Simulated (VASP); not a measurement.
# Sn (Pm-3m) in VASP: further runs, part 2 of 2

VASP 6.6.1.

## 4. Electric field gradients, PBE

This run uses another cell than the first one, of 29.43 Å³/atom.

Contents of INCAR:

```
SYSTEM = Sn
PREC = Accurate
ENCUT = 400
EDIFF = 1E-8
ISMEAR = -1
SIGMA = 0.03
LREAL = .FALSE.
LASPH = .TRUE.
NELM = 120
ALGO = Normal
ISIF = 2
LWAVE = .FALSE.
LCHARG = .FALSE.
GGA = PE
LEFG = .TRUE.
NBANDS = 13
GGA_COMPAT = .FALSE.
```

Contents of KPOINTS:

```
Automatic mesh
0
G
  14 14 14
  0 0 0
```

Contents of POSCAR:

```
Sn
1.0
    3.0874001424      0.0000000000      0.0000000000
    0.0000000000      3.0874001424      0.0000000000
    0.0000000000      0.0000000000      3.0874001424
Sn
1
Direct
    0.0000000000      0.0000000000      0.0000000000
```

Potentials or basis: VASP PAW PBE potentials, release 64 (Sn_d).

Run with:

```sh
$ cat potpaw_PBE.64/Sn_d/POTCAR > POTCAR
$ mpirun -np 1 vasp_std > vasp.out
```

OUTCAR:

```text
SYSTEM = Sn
   PREC = Accurate
   ENCUT = 400
   EDIFF = 1E-8
   ISMEAR = -1
   LREAL = .FALSE.
   LASPH = .TRUE.
   NELM = 120
   ISIF = 2
   GGA = PE

 ion  position               nearest neighbor table
   1  0.000  0.000  0.000-

  LATTYP: Found a simple cubic cell.
 ALAT       =     3.0874001424

  Lattice vectors:

 A1 = (   3.0874001424,   0.0000000000,   0.0000000000)
 A2 = (   0.0000000000,   3.0874001424,   0.0000000000)
 A3 = (   0.0000000000,   0.0000000000,   3.0874001424)

Analysis of symmetry for initial positions (statically):
=====================================================================
 Subroutine PRICEL returns:
 Original cell was already a primitive cell.

 Routine SETGRP: Setting up the symmetry group for a
 simple cubic supercell.

 Subroutine GETGRP returns: Found 48 space group operations
 (whereof 48 operations were pure point group operations)
 out of a pool of 48 trial point group operations.

The static configuration has the point symmetry O_h .

Analysis of symmetry for dynamics (positions and initial velocities):
=====================================================================
 Subroutine PRICEL returns:
 Original cell was already a primitive cell.

 Routine SETGRP: Setting up the symmetry group for a
 simple cubic supercell.

 Subroutine GETGRP returns: Found 48 space group operations
 (whereof 48 operations were pure point group operations)
 out of a pool of 48 trial point group operations.

The dynamic configuration has the point symmetry O_h .

 Subroutine INISYM returns: Found 48 space group operations
[... 161 lines left out ...]
     11      15.5078      0.00000
     12      16.7723      0.00000
     13      26.8464      0.00000
[... 354 lines left out ...]
  band No.  band energies     occupation
      1     -14.5539      2.00000
      2     -14.4010      2.00000
      3     -14.3492      2.00000
      4     -14.3489      2.00000
      5     -14.3063      2.00000
      6      -1.0337      2.00000
      7       4.8699      2.00000
      8       9.2866      0.00000
      9      14.7721      0.00000
     10      15.2230      0.00000
     11      18.0473      0.00000
     12      21.5307      0.00000
     13      22.0595      0.00000

 [... further k-points ...]

------------------------ aborting loop because EDIFF is reached ----------------------------------------

  FORCE on cell =-STRESS in cart. coord.  units (eV):
  Direction    XX          YY          ZZ          XY          YZ          ZX
  --------------------------------------------------------------------------------------
  -------------------------------------------------------------------------------------
  Total       -0.0129874     -0.0129874     -0.0129874     -0.0000000      0.0000000      0.0000000
  in kB       -0.7070583     -0.7070583     -0.7070583     -0.0000000      0.0000000      0.0000000
  external PRESSURE =      -0.7070583 kB  Pullay stress =       0.0000000 kB

 VOLUME and BASIS-vectors are now :
 -----------------------------------------------------------------------------
  energy-cutoff  :      400.00
  volume of cell :       29.43
      direct lattice vectors                 reciprocal lattice vectors
     3.087400142  0.000000000  0.000000000     0.323897115  0.000000000  0.000000000
     0.000000000  3.087400142  0.000000000     0.000000000  0.323897115  0.000000000
     0.000000000  0.000000000  3.087400142     0.000000000  0.000000000  0.323897115

 POSITION                                       TOTAL-FORCE (eV/Angst)
 -----------------------------------------------------------------------------------
      0.00000      0.00000      0.00000         0.000000      0.000000      0.000000
 -----------------------------------------------------------------------------------
    total drift:                                0.000000      0.000000      0.000000

  FREE ENERGIE OF THE ION-ELECTRON SYSTEM (eV)
  ---------------------------------------------------
  free  energy   TOTEN  =        -3.7762116379 eV

  energy  without entropy=       -3.7745399198  energy(sigma->0) =       -3.77537578

 Electric field gradients (V/A^2)
---------------------------------------------------------------------
 ion       V_xx      V_yy      V_zz      V_xy      V_xz      V_yz
---------------------------------------------------------------------
   1       0.000    -0.000     0.000    -0.000     0.000     0.000
---------------------------------------------------------------------

 Electric field gradients after diagonalization (V/A^2)
 (convention: |V_zz| > |V_xx| > |V_yy|)
----------------------------------------------------------------------
 ion       V_xx      V_yy      V_zz     asymmetry (V_yy - V_xx)/ V_zz
----------------------------------------------------------------------
   1       0.000    -0.000     0.000      -0.954
----------------------------------------------------------------------

           NMR quadrupolar parameters

 Cq : quadrupolar parameter    Cq=e*Q*V_zz/h
 eta: asymmetry parameters     (V_yy - V_xx)/ V_zz
 Q  : nuclear electric quadrupole moment in mb (millibarn)
----------------------------------------------------------------------
 ion       Cq(MHz)       eta       Q (mb)
----------------------------------------------------------------------
   1       0.000      -0.954       1.000
----------------------------------------------------------------------
```

OSZICAR:

```text
N       E                     dE             d eps       ncg     rms          rms(c)
DAV:   1     0.743689294342E+02    0.74369E+02   -0.63188E+03  3236   0.134E+03
DAV:   2     0.139599038450E+01   -0.72973E+02   -0.70724E+02  3340   0.298E+02
DAV:   3    -0.367213442304E+01   -0.50681E+01   -0.50542E+01  3740   0.696E+01
DAV:   4    -0.377784716943E+01   -0.10571E+00   -0.10570E+00  3663   0.107E+01
DAV:   5    -0.378147765881E+01   -0.36305E-02   -0.36304E-02  4069   0.189E+00    0.154E+00
DAV:   6    -0.377635350988E+01    0.51241E-02   -0.10302E-02  3856   0.178E+00    0.875E-01
DAV:   7    -0.377614008275E+01    0.21343E-03   -0.73956E-03  3815   0.147E+00    0.114E-01
DAV:   8    -0.377621557773E+01   -0.75495E-04   -0.95825E-04  3760   0.493E-01    0.315E-02
DAV:   9    -0.377621118530E+01    0.43924E-05   -0.26594E-05  4181   0.674E-02    0.173E-02
DAV:  10    -0.377621125467E+01   -0.69370E-07   -0.55116E-06  3410   0.285E-02    0.338E-03
DAV:  11    -0.377621178723E+01   -0.53256E-06   -0.18597E-07  3796   0.639E-03    0.797E-04
DAV:  12    -0.377621160801E+01    0.17922E-06   -0.41067E-08  3430   0.169E-03    0.501E-05
DAV:  13    -0.377621162676E+01   -0.18743E-07   -0.55604E-10  2400   0.235E-04    0.834E-05
DAV:  14    -0.377621164116E+01   -0.14404E-07   -0.19191E-10  1865   0.225E-04    0.985E-06
DAV:  15    -0.377621163793E+01    0.32296E-08   -0.61922E-11  1815   0.124E-04
   1 F= -.37762116E+01 E0= -.37753758E+01  d E =-.167172E-02
```

stdout:

```text
POSCAR found type information on POSCAR Sn
 POSCAR found :  1 types and       1 ions
 scaLAPACK will be used
 LDA part: xc-table for (Slater+PW92), standard interpolation
 POSCAR, INCAR and KPOINTS ok, starting setup
 FFT: planning ... GRIDC
 FFT: planning ... GRID_SOFT
 FFT: planning ... GRID
 WAVECAR not read
 entering main loop
ion   1
```

Run time: 36 s. Hardware: 1 thread of Intel Xeon 8481C, shared host; peak memory 0.14 GiB.

Results:

```
Free energy                             : -3.7762 eV
Pressure                                : -0.1 GPa
Band gap on the k mesh                  : zero (bands 7 and 8 overlap by 7.36 eV)
Largest electric field gradient by atom : under 0.05 V/Å² on every atom
```

Levels at points of the mesh, in eV from the Fermi level:
```
           k point  band 5  band 6  band 7  band 8  band 9  band 10
(0.00, 0.00, 0.00)  -21.14  -10.53    5.33    5.33    5.33     8.65
(0.50, 0.00, 0.00)  -21.13   -7.59   -4.39    7.82    7.82    11.44
(0.50, 0.50, 0.00)  -21.02   -4.46   -2.02   -2.02    2.97    10.50
(0.50, 0.50, 0.50)  -21.01   -0.86    0.25    0.25    0.25     5.92
```

Caveat: spin-orbit coupling is left out, which moves the levels of the heavy elements.

## 5. Electric field gradients, PBE

This run uses another cell than the first one, of 29.43 Å³/atom.

Contents of INCAR:

```
ALGO = Normal
EDIFF = 1E-8
ENCUT = 400
GGA = PE
GGA_COMPAT = False
ISIF = 2
ISMEAR = -1
LASPH = True
LCHARG = False
LEFG = True
LREAL = False
LWAVE = False
NBANDS = 13
NELM = 120
PREC = Accurate
SIGMA = 0.03
```

Contents of KPOINTS:

```
k-points
0
Gamma
  14 14 14
```

POSCAR is that of step 4.

Potentials or basis: VASP PAW PBE potentials, release 64 (Sn_d).

Run with:

```sh
$ cat potpaw_PBE.64/Sn_d/POTCAR > POTCAR
$ mpirun -np 1 vasp_std > vasp.out
```

OUTCAR:

```text
EDIFF = 1E-8
   ENCUT = 400
   GGA = PE
   ISIF = 2
   ISMEAR = -1
   LASPH = True
   LREAL = False
   NELM = 120
   PREC = Accurate

 ion  position               nearest neighbor table
   1  0.000  0.000  0.000-

  LATTYP: Found a simple cubic cell.
 ALAT       =     3.0874001424

  Lattice vectors:

 A1 = (   3.0874001424,   0.0000000000,   0.0000000000)
[... 589 lines left out ...]
 -----------------------------------------------------------------------------------
    total drift:                                0.000000      0.000000      0.000000

  FREE ENERGIE OF THE ION-ELECTRON SYSTEM (eV)
  ---------------------------------------------------
  free  energy   TOTEN  =        -3.7762116379 eV

  energy  without entropy=       -3.7745399198  energy(sigma->0) =       -3.77537578

 Electric field gradients (V/A^2)
---------------------------------------------------------------------
 ion       V_xx      V_yy      V_zz      V_xy      V_xz      V_yz
---------------------------------------------------------------------
   1       0.000    -0.000     0.000    -0.000     0.000     0.000
---------------------------------------------------------------------

 Electric field gradients after diagonalization (V/A^2)
 (convention: |V_zz| > |V_xx| > |V_yy|)
----------------------------------------------------------------------
 ion       V_xx      V_yy      V_zz     asymmetry (V_yy - V_xx)/ V_zz
----------------------------------------------------------------------
   1       0.000    -0.000     0.000      -0.954
----------------------------------------------------------------------

           NMR quadrupolar parameters

 Cq : quadrupolar parameter    Cq=e*Q*V_zz/h
 eta: asymmetry parameters     (V_yy - V_xx)/ V_zz
 Q  : nuclear electric quadrupole moment in mb (millibarn)
----------------------------------------------------------------------
 ion       Cq(MHz)       eta       Q (mb)
----------------------------------------------------------------------
   1       0.000      -0.954       1.000
----------------------------------------------------------------------
```

OSZICAR:

```text
N       E                     dE             d eps       ncg     rms          rms(c)
DAV:   1     0.743689294342E+02    0.74369E+02   -0.63188E+03  3236   0.134E+03
DAV:   2     0.139599038450E+01   -0.72973E+02   -0.70724E+02  3340   0.298E+02
DAV:   3    -0.367213442304E+01   -0.50681E+01   -0.50542E+01  3740   0.696E+01
DAV:   4    -0.377784716943E+01   -0.10571E+00   -0.10570E+00  3663   0.107E+01
DAV:   5    -0.378147765881E+01   -0.36305E-02   -0.36304E-02  4069   0.189E+00    0.154E+00
DAV:   6    -0.377635350988E+01    0.51241E-02   -0.10302E-02  3856   0.178E+00    0.875E-01
DAV:   7    -0.377614008275E+01    0.21343E-03   -0.73956E-03  3815   0.147E+00    0.114E-01
DAV:   8    -0.377621557773E+01   -0.75495E-04   -0.95825E-04  3760   0.493E-01    0.315E-02
DAV:   9    -0.377621118530E+01    0.43924E-05   -0.26594E-05  4181   0.674E-02    0.173E-02
DAV:  10    -0.377621125467E+01   -0.69370E-07   -0.55116E-06  3410   0.285E-02    0.338E-03
DAV:  11    -0.377621178723E+01   -0.53256E-06   -0.18597E-07  3796   0.639E-03    0.797E-04
DAV:  12    -0.377621160801E+01    0.17922E-06   -0.41067E-08  3430   0.169E-03    0.501E-05
DAV:  13    -0.377621162676E+01   -0.18743E-07   -0.55604E-10  2400   0.235E-04    0.834E-05
DAV:  14    -0.377621164116E+01   -0.14404E-07   -0.19191E-10  1865   0.225E-04    0.985E-06
DAV:  15    -0.377621163793E+01    0.32296E-08   -0.61922E-11  1815   0.124E-04
   1 F= -.37762116E+01 E0= -.37753758E+01  d E =-.167172E-02
```

stdout:

```text
POSCAR found type information on POSCAR Sn
 POSCAR found :  1 types and       1 ions
 scaLAPACK will be used
 LDA part: xc-table for (Slater+PW92), standard interpolation
 POSCAR, INCAR and KPOINTS ok, starting setup
 FFT: planning ... GRIDC
 FFT: planning ... GRID_SOFT
 FFT: planning ... GRID
 WAVECAR not read
 entering main loop
ion   1
```

Wall time 21 s (1 thread of Intel Xeon (Emerald Rapids), shared host); peak memory 0.14 GiB.

Results:

```yaml
Free_energy: -3.7762 eV
Pressure: -0.1 GPa
Band_gap_on_the_k_mesh: zero (bands 7 and 8 overlap by 7.36 eV)
Largest_electric_field_gradient_by_atom: under 0.05 V/Å² on every atom
```

Levels at points of the mesh, in eV from the Fermi level:
| k point | band 4 | band 5 | band 6 | band 7 | band 8 | band 9 | band 10 | band 11 |
| --- | --- | --- | --- | --- | --- | --- | --- | --- |
| (0.00, 0.00, 0.00) | -21.14 | -21.14 | -10.53 | 5.33 | 5.33 | 5.33 | 8.65 | 8.65 |
| (0.50, 0.00, 0.00) | -21.21 | -21.13 | -7.59 | -4.39 | 7.82 | 7.82 | 11.44 | 11.62 |
| (0.50, 0.50, 0.00) | -21.22 | -21.02 | -4.46 | -2.02 | -2.02 | 2.97 | 10.50 | 14.16 |
| (0.50, 0.50, 0.50) | -21.01 | -21.01 | -0.86 | 0.25 | 0.25 | 0.25 | 5.92 | 5.92 |

Caveat: spin-orbit coupling is left out, which moves the levels of the heavy elements.

## 6. The runs side by side

| cell | gap on the mesh (eV) | pressure (GPa) |
| --- | --- | --- |
| a = 3.148 Å, 1 atom | none | -2.4 |
| a = 3.067 Å, 1 atom | none | 0.9 |
| a = 3.087 Å, 1 atom | none | -0.1 |

Alike in all rows: task electric field gradients; level PBE; potentials or basis VASP PAW PBE potentials, release 64 (Sn_d); no spin polarisation; k mesh 14 × 14 × 14; cutoff (eV) 400; smearing fermi-dirac 0.03 eV.

Caveats: spin-orbit coupling is left out, which moves the levels of the heavy elements.

Total energies depend on the potentials used, so only differences within one code and one set of settings carry meaning.
